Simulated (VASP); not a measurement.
Input of a VASP 6.6.1 run:

File POSCAR:

```
CsH
1.0
    0.0000000000      3.4951746851      3.4951746851
    3.4951746851      0.0000000000      3.4951746851
    3.4951746851      3.4951746851      0.0000000000
Cs H
1 1
Direct
    0.0000000000      0.0000000000      0.0000000000
    0.2500000000      0.2500000000      0.2500000000
```

INCAR.step1

```
SYSTEM = CsH
PREC     = Accurate       ! precision mode
ENCUT    = 500            ! plane-wave cutoff, eV
EDIFF    = 1E-8           ! SCF threshold, eV
ISMEAR   = 0              ! smearing method
SIGMA    = 0.01           ! smearing width, eV
LREAL    = .FALSE.        ! projectors in reciprocal space
LASPH    = .TRUE.         ! aspherical terms in the spheres
NELM     = 100            ! most SCF steps
ALGO     = Normal         ! electronic algorithm
LWAVE    = .TRUE.         ! write WAVECAR
LCHARG   = .FALSE.        ! write CHGCAR
GGA      = PE             ! functional
```

Contents of INCAR.step2:

```
SYSTEM = CsH
PREC     = Accurate       ! precision mode
ENCUT    = 500            ! plane-wave cutoff, eV
EDIFF    = 1E-8           ! SCF threshold, eV
ISMEAR   = 0              ! smearing method
SIGMA    = 0.01           ! smearing width, eV
LREAL    = .FALSE.        ! projectors in reciprocal space
LASPH    = .TRUE.         ! aspherical terms in the spheres
NELM     = 1              ! most SCF steps
ALGO     = Exact          ! electronic algorithm
LWAVE    = .TRUE.         ! write WAVECAR
LCHARG   = .FALSE.        ! write CHGCAR
GGA      = PE             ! functional
NBANDS   = 143            ! bands
LOPTICS  = .TRUE.         ! frequency-dependent dielectric function
ISTART   = 1
```

The input INCAR.step3:

```
SYSTEM = CsH
PREC     = Accurate       ! precision mode
ENCUT    = 500            ! plane-wave cutoff, eV
EDIFF    = 1E-8           ! SCF threshold, eV
ISMEAR   = 0              ! smearing method
SIGMA    = 0.01           ! smearing width, eV
LREAL    = .FALSE.        ! projectors in reciprocal space
LASPH    = .TRUE.         ! aspherical terms in the spheres
ALGO     = EVGW0          ! electronic algorithm
LWAVE    = .FALSE.        ! write WAVECAR
LCHARG   = .FALSE.        ! write CHGCAR
GGA      = PE             ! functional
NELMGW   = 1            
NBANDS   = 143            ! bands
ENCUTGW  = 80.0           ! cutoff of the response function
NOMEGA   = 48             ! frequency points
PRECFOCK = Fast         
ISTART   = 1            
NBANDSGW = 13
```

File KPOINTS:

```
regular mesh
0
G
  6 6 6
  0 0 0
```

Potentials or basis: VASP PAW PBE potentials, release 64 (Cs_sv_GW, H_GW).

Command:

```sh
$ cat potpaw_PBE.64/Cs_sv_GW/POTCAR potpaw_PBE.64/H_GW/POTCAR > POTCAR
$ cp INCAR.step1 INCAR
$ mpirun -np 1 vasp_std > vasp.out
$ cp INCAR.step2 INCAR
$ mpirun -np 1 vasp_std > vasp.out
$ cp INCAR.step3 INCAR
$ mpirun -np 1 vasp_std > vasp.out
```

Question: What does it give for the quasiparticle gap?

Answer: 4.86 eV.

Question: Predict the least direct quasiparticle gap.

Answer: 4.88 eV.

Question: Predict the band gap on the k mesh, mean-field level.

Answer: 2.88 eV, indirect (least direct gap 2.91 eV).

Caveat: bands, screening cutoff and mesh are small and nothing is extrapolated, so the quasiparticle values aren't converged; spin-orbit coupling is left out, which moves the levels of the heavy elements. A k mesh can miss the band edges.

Cost: the VASP run behind this (2 atoms in its input) took 17 min of wall time on one MPI rank of AMD EPYC 9R45 (Zen 5). The host was shared with other jobs, which can slow a run.
